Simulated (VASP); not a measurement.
# TmHOs (Cmmm) in VASP: single point with PBE

Aim: the single point of TmHOs with PBE.

Program: VASP 6.6.1. These are calculated values, not measurements. Logs are shortened: lines on timing, memory, paths and dates and some standing lists are left out, and cuts for length are marked.

## 1. The cell of the first run

The structure is orthorhombic, space group Cmmm (No. 65). Conventional cell: a = 3.477 Å, b = 4.992 Å, c = 5.349 Å, α = 90.00°, β = 90.00°, γ = 90.00°. Tm (site symmetry mmm) has 2 Os at 2.67 Å and 6 Tm at 3.04 to 3.48 Å and 4 H at 3.19 Å within 3.5 Å. H (site symmetry mmm) has 2 Os at 1.74 Å within 2.3 Å. Within 2.3 Å of Os (site symmetry mmm) lie 2 H at 1.74 Å.

The cell was generated, and may not be a known phase.

## 2. Single point, PBE

INCAR

```
ALGO = Normal
EDIFF = 1E-6
ENCUT = 600
GGA = PE
GGA_COMPAT = F
ISIF = 2
ISMEAR = 0
LASPH = T
LCHARG = T
LELF = T
LMAXMIX = 6
LREAL = F
LVHAR = T
LWAVE = F
NBANDS = 23
NELM = 200
PREC = Accurate
SIGMA = 0.2
```

KPOINTS

```
k-points
0
Gamma
  6 6 5
```

POSCAR

```
TmHOs
1.0
    1.7384834441     -2.4962022975      0.0000000000
    1.7384834441      2.4962022975      0.0000000000
    0.0000000000      0.0000000000      5.3487079698
Tm H Os
1 1 1
Direct
    0.0000000000      0.0000000000      0.5000000000
    0.5000000000      0.5000000000      0.0000000000
    0.0000000000      0.0000000000      0.0000000000
```

Potentials or basis: VASP PAW PBE potentials, release 64 (Tm, H, Os).

Command:

```bash
> cat potpaw_PBE.64/Tm/POTCAR potpaw_PBE.64/H/POTCAR potpaw_PBE.64/Os/POTCAR > POTCAR
> mpirun -np 1 vasp_std > vasp.out
```

OUTCAR:

```text
EDIFF = 1E-6
   ENCUT = 600
   GGA = PE
   ISIF = 2
   ISMEAR = 0
   LASPH = T
   LREAL = F
   NELM = 200
   PREC = Accurate

 ion  position               nearest neighbor table
   1  0.000  0.000  0.500-   3 2.67   3 2.67
   2  0.500  0.500  0.000-   3 1.74   3 1.74
   3  0.000  0.000  0.000-   2 1.74   2 1.74   1 2.67   1 2.67

  LATTYP: Found a base centered orthorhombic cell.
 ALAT       =     3.4769668882
 B/A-ratio  =     1.4358504856
 C/A-ratio  =     1.5383258287

  Lattice vectors:

 A1 = (   1.7384834441,  -2.4962022975,   0.0000000000)
 A2 = (   1.7384834441,   2.4962022975,   0.0000000000)
 A3 = (   0.0000000000,   0.0000000000,   5.3487079698)

Analysis of symmetry for initial positions (statically):
=====================================================================
 Subroutine PRICEL returns:
 Original cell was already a primitive cell.

 Routine SETGRP: Setting up the symmetry group for a
 base centered orthorhombic supercell.

 Subroutine GETGRP returns: Found  8 space group operations
 (whereof  8 operations were pure point group operations)
 out of a pool of  8 trial point group operations.

The static configuration has the point symmetry D_2h.

Analysis of symmetry for dynamics (positions and initial velocities):
=====================================================================
 Subroutine PRICEL returns:
 Original cell was already a primitive cell.

 Routine SETGRP: Setting up the symmetry group for a
 base centered orthorhombic supercell.

 Subroutine GETGRP returns: Found  8 space group operations
 (whereof  8 operations were pure point group operations)
 out of a pool of  8 trial point group operations.

The dynamic configuration has the point symmetry D_2h.

 Subroutine INISYM returns: Found  8 space group operations
 (whereof  8 operations are pure point group operations),
 and found     1 'primitive' translations

----------------------------------------------------------------------------------------

                                     Primitive cell

  volume of cell :      46.4226

  direct lattice vectors                    reciprocal lattice vectors
     1.738483444 -2.496202298  0.000000000     0.287606995 -0.200304278  0.000000000
     1.738483444  2.496202298  0.000000000     0.287606995  0.200304278  0.000000000
     0.000000000  0.000000000  5.348707970     0.000000000  0.000000000  0.186961039

  length of vectors
     3.041932050  3.041932050  5.348707970     0.350484790  0.350484790  0.186961039

  position of ions in fractional coordinates (direct lattice)
     0.000000000  0.000000000  0.500000000
     0.500000000  0.500000000  0.000000000
     0.000000000  0.000000000  0.000000000

  ion indices of the primitive-cell ions
   primitive index   ion index
                 1           1
                 2           2
                 3           3

----------------------------------------------------------------------------------------

 KPOINTS: k-points

Automatic generation of k-mesh.
 Grid dimensions read from file:
 generate k-points for:    6    6    5

 Generating k-lattice:

  Cartesian coordinates                     Fractional coordinates (reciprocal lattice)
     0.047934499 -0.033384046  0.000000000     0.166666667  0.000000000  0.000000000
     0.047934499  0.033384046  0.000000000     0.000000000  0.166666667  0.000000000
     0.000000000  0.000000000  0.037392208     0.000000000  0.000000000  0.200000000

  Length of vectors
     0.058414132  0.058414132  0.037392208

  Shift w.r.t. Gamma in fractional coordinates (k-lattice)
     0.000000000  0.000000000  0.000000000

 Subroutine IBZKPT returns following result:
 ===========================================

 Found     39 irreducible k-points:

 Following reciprocal coordinates:
            Coordinates               Weight
  0.000000  0.000000  0.000000      1.000000
  0.166667  0.000000  0.000000      4.000000
  0.333333 -0.000000  0.000000      4.000000
  0.500000  0.000000  0.000000      2.000000
  0.166667  0.166667  0.000000      2.000000
  0.333333  0.166667  0.000000      4.000000
[... 16 lines left out ...]
  0.333333  0.333333  0.200000      4.000000
  0.500000  0.333333  0.200000      8.000000
 [... further k-points ...]
   k-points           NKPTS =     39   k-points in BZ     NKDIM =     39   number of bands    NBANDS=     23
   number of dos      NEDOS =    301   number of ions     NIONS =      3
   total plane-waves  NPLWV =  27648
   dimension x,y,z NGX =    24 NGY =   24 NGZ =   48
   dimension x,y,z NGXF=    48 NGYF=   48 NGZF=   96
   ions per type =               1   1   1
   NGX,Y,Z   is equivalent  to a cutoff of  13.12, 13.12, 14.92 a.u.
   NGXF,Y,Z  is equivalent  to a cutoff of  26.23, 26.23, 29.84 a.u.
 SYSTEM =  unknown system
   PREC   = accura    normal or accurate (medium, high low for compatibility)
   ISTART =      0    job   : 0-new  1-cont  2-samecut
   ICHARG =      2    charge: 1-file 2-atom 10-const
   ISPIN  =      1    spin polarized calculation?
   LNONCOLLINEAR =      F non collinear calculations
   LSORBIT =      F    spin-orbit coupling
   LASPH  =      T    aspherical Exc in radial PAW
   ENCUT  =  600.0 eV  44.10 Ry    6.64 a.u.   6.08  6.08 10.68*2*pi/ulx,y,z
   NELM   =    200;   NELMIN=  2; NELMDL= -5     # of ELM steps
   EDIFF  = 0.1E-05   stopping-criterion for ELM
   LREAL  =      F    real-space projection
   EDIFFG = 0.1E-04   stopping-criterion for IOM
   NSW    =      0    number of steps for IOM
   IBRION =     -1    ionic relax: 0-MD 1-quasi-New 2-CG
   NFREE  =      0    steps in history (QN), initial steepest desc. (CG)
   ISIF   =      2    stress and relaxation
   ISYM   =      2    0-nonsym 1-usesym 2-fastsym
   POTIM  = 0.5000    time-step for ionic-motion
   TEBEG  =    0.0;   TEEND  =   0.0 temperature during run
   PSTRESS=    0.0 pullay stress
   NELECT =      32.0000    total number of electrons
   NUPDOWN=      -1.0000    fix difference up-down
   EMIN   =  10.00;   EMAX   =-10.00  energy-range for DOS
   EFERMI =   0.00;   METHOD = LEGACY
   ISMEAR =     0;   SIGMA  =   0.20  broadening in eV -4-tet -1-fermi 0-gaus
   EFERMI_NEDOS =   21; number of points for ismear=-14 and -15
   IALGO  =     38    algorithm
   IMIX   =      4    mixing-type and parameters
     AMIX     =   0.40;   BMIX     =  1.00
     AMIX_MAG =   1.60;   BMIX_MAG =  1.00
  volume/ion in A,a.u.               =      15.47       104.42
  Fermi-wavevector in a.u.,A,eV,Ry     =   1.446156  2.732838 28.454770  2.091367
  Thomas-Fermi vector in A             =   2.564256
   LORBIT       =      0    0 simple, 1 ext, 2 COOP (PROOUT), +10 PAW based schemes
   GGA     = PE    functional components
   LHFCALC =     F    Hartree Fock is set to
   AEXX    =    0.0000 exact exchange contribution
   IVDW    =     0    specifies the selected vdW correction
   LEPSILON=     F    determine dielectric tensor
   LRPA    =     F    only Hartree local field effects (RPA)
 non-spin polarized calculation
 Gauss-broadening in eV      SIGMA  =   0.20
  energy-cutoff  :      600.00
  volume of cell :       46.42
 maximum number of plane-waves:      1565
   NGX = 13   NGY = 13   NGZ = 21

 number of electron      32.0000007 magnetization

 Free energy of the ion-electron system (eV)
  ---------------------------------------------------
  ext. energy  EPLUGINS =         0.00000000
  ---------------------------------------------------
  free energy    TOTEN  =       -16.17718372 eV

  energy without entropy =      -15.96679292  energy(sigma->0) =      -16.07198832

 E-fermi :   3.7715     XC(G=0): -11.5356

 val. band max:        3.7686332687   @ k =  -0.3333   0.1667   0.2000
 cond. band min:       3.7856405291   @ k =   0.1667   0.1667   0.4000
 fundamental gap:      0.0170072604
 Fermi energy:         3.7714896337

 k-point     1 :       0.0000    0.0000    0.0000
  band No.  band energies     occupation
      1     -45.9207      2.00000
      2     -19.3242      2.00000
      3     -18.7729      2.00000
      4     -18.6019      2.00000
      5      -5.4133      2.00000
      6      -0.3404      2.00000
[... 15 lines left out ...]
     22      11.5783      0.00000
     23      12.1264      0.00000

 k-point     2 :       0.1667    0.0000    0.0000
  band No.  band energies     occupation
      1     -45.8961      2.00000
      2     -19.2788      2.00000
      3     -19.0498      2.00000
      4     -18.6865      2.00000
      5      -4.6826      2.00000
      6       0.0644      2.00000
[... 15 lines left out ...]
     22      10.7893      0.00000
     23      11.8025      0.00000

 k-point     3 :       0.3333   -0.0000    0.0000
  band No.  band energies     occupation
      1     -45.8466      2.00000
      2     -19.6705      2.00000
      3     -19.1864      2.00000
      4     -18.7338      2.00000
      5      -2.7159      2.00000
      6       0.3513      2.00000
[... 15 lines left out ...]
     22       9.7294      0.00000
     23      11.1028      0.00000

 k-point     4 :       0.5000    0.0000    0.0000
  band No.  band energies     occupation
      1     -45.8217      2.00000
      2     -19.9633      2.00000
      3     -19.1393      2.00000
      4     -18.7524      2.00000
      5      -0.6137      2.00000
      6      -0.4196      2.00000
[... 15 lines left out ...]
     22       9.6309      0.00000
     23      11.4706      0.00000

 k-point     5 :       0.1667    0.1667    0.0000
  band No.  band energies     occupation
      1     -45.8673      2.00000
      2     -19.2228      2.00000
      3     -19.2181      2.00000
      4     -18.9634      2.00000
      5      -3.3058      2.00000
      6       0.6594      2.00000
[... 15 lines left out ...]
     22      10.4557      0.00000
     23      11.0531      0.00000

 k-point     6 :       0.3333    0.1667    0.0000
  band No.  band energies     occupation
      1     -45.8218      2.00000
      2     -19.6861      2.00000
      3     -19.1401      2.00000
      4     -19.0731      2.00000
      5      -1.5397      2.00000
      6       0.5839      2.00000
[... 15 lines left out ...]
     22       9.4721      0.00000
     23      11.8257      0.00000

 k-point     7 :       0.5000    0.1667    0.0000
  band No.  band energies     occupation
      1     -45.8052      2.00000
      2     -19.8993      2.00000
      3     -19.1140      2.00000
      4     -19.0042      2.00000
      5      -1.9207      2.00000
      6       0.3001      2.00000
[... 353 lines left out ...]
     22       9.0302      0.00000
     23      10.4641      0.00000

 k-point    21 :      -0.3333    0.1667    0.2000
  band No.  band energies     occupation
      1     -45.8334      2.00000
      2     -19.5739      2.00000
      3     -19.2053      2.00000
      4     -18.9302      2.00000
      5      -3.7413      2.00000
      6       0.5773      2.00000
[... 15 lines left out ...]
     22      10.1215      0.00000
     23      10.2813      0.00000

 k-point    22 :      -0.1667    0.1667    0.2000
  band No.  band energies     occupation
      1     -45.8788      2.00000
      2     -19.2885      2.00000
      3     -18.9976      2.00000
      4     -18.9203      2.00000
      5      -4.7711      2.00000
      6       0.2663      2.00000
[... 15 lines left out ...]
     22      10.3619      0.00000
     23      10.4392      0.00000

 k-point    23 :       0.3333    0.3333    0.2000
  band No.  band energies     occupation
      1     -45.7835      2.00000
      2     -19.6878      2.00000
      3     -19.4879      2.00000
      4     -19.1103      2.00000
      5      -2.1341      2.00000
      6       1.2332      2.00000
[... 15 lines left out ...]
     22       8.2486      0.00000
     23      10.8378      0.00000

 k-point    24 :       0.5000    0.3333    0.2000
  band No.  band energies     occupation
      1     -45.7710      2.00000
      2     -19.9107      2.00000
      3     -19.3253      2.00000
      4     -19.0949      2.00000
      5      -3.4662      2.00000
      6       0.8213      2.00000
[... 15 lines left out ...]
     22       9.8814      0.00000
     23      10.4106      0.00000

 [... further k-points ...]

------------------------ aborting loop because EDIFF is reached ----------------------------------------

  FORCE on cell =-STRESS in cart. coord.  units (eV):
  Direction    XX          YY          ZZ          XY          YZ          ZX
  --------------------------------------------------------------------------------------
  -------------------------------------------------------------------------------------
  Total       -0.0019123     -0.5276279      0.1446010      0.0000000      0.0000000      0.0000000
  in kB       -0.0659982    -18.2099659      4.9906001      0.0000000      0.0000000      0.0000000
  external PRESSURE =      -4.4284546 kB  Pullay stress =       0.0000000 kB

 VOLUME and BASIS-vectors are now :
 -----------------------------------------------------------------------------
  energy-cutoff  :      600.00
  volume of cell :       46.42
      direct lattice vectors                 reciprocal lattice vectors
     1.738483444 -2.496202298  0.000000000     0.287606995 -0.200304278  0.000000000
     1.738483444  2.496202298  0.000000000     0.287606995  0.200304278  0.000000000
     0.000000000  0.000000000  5.348707970     0.000000000  0.000000000  0.186961039

 POSITION                                       TOTAL-FORCE (eV/Angst)
 -----------------------------------------------------------------------------------
      0.00000      0.00000      2.67435         0.000000     -0.000000      0.000000
      1.73848      0.00000      0.00000         0.000000      0.000000      0.000000
      0.00000      0.00000      0.00000         0.000000     -0.000000      0.000000
 -----------------------------------------------------------------------------------
    total drift:                                0.000000     -0.000000      0.000000

  FREE ENERGIE OF THE ION-ELECTRON SYSTEM (eV)
  ---------------------------------------------------
  free  energy   TOTEN  =       -16.1771837166 eV

  energy  without entropy=      -15.9667929217  energy(sigma->0) =      -16.07198832
```

Run time: 2.8 min. Hardware: 1 thread of Intel Xeon (Emerald Rapids), shared host; peak memory 0.23 GiB.

What came out:

* Free energy: -16.1772 eV
* Pressure: -0.4 GPa
* Band gap on the k mesh: zero (bands 16 and 17 overlap by 0.38 eV)

Caveat: the k points lie up to 0.37 Å⁻¹ apart; spin-orbit coupling is left out, which moves the levels of the heavy elements; semilocal functionals describe open f shells poorly, which spoils levels, moments and volumes.
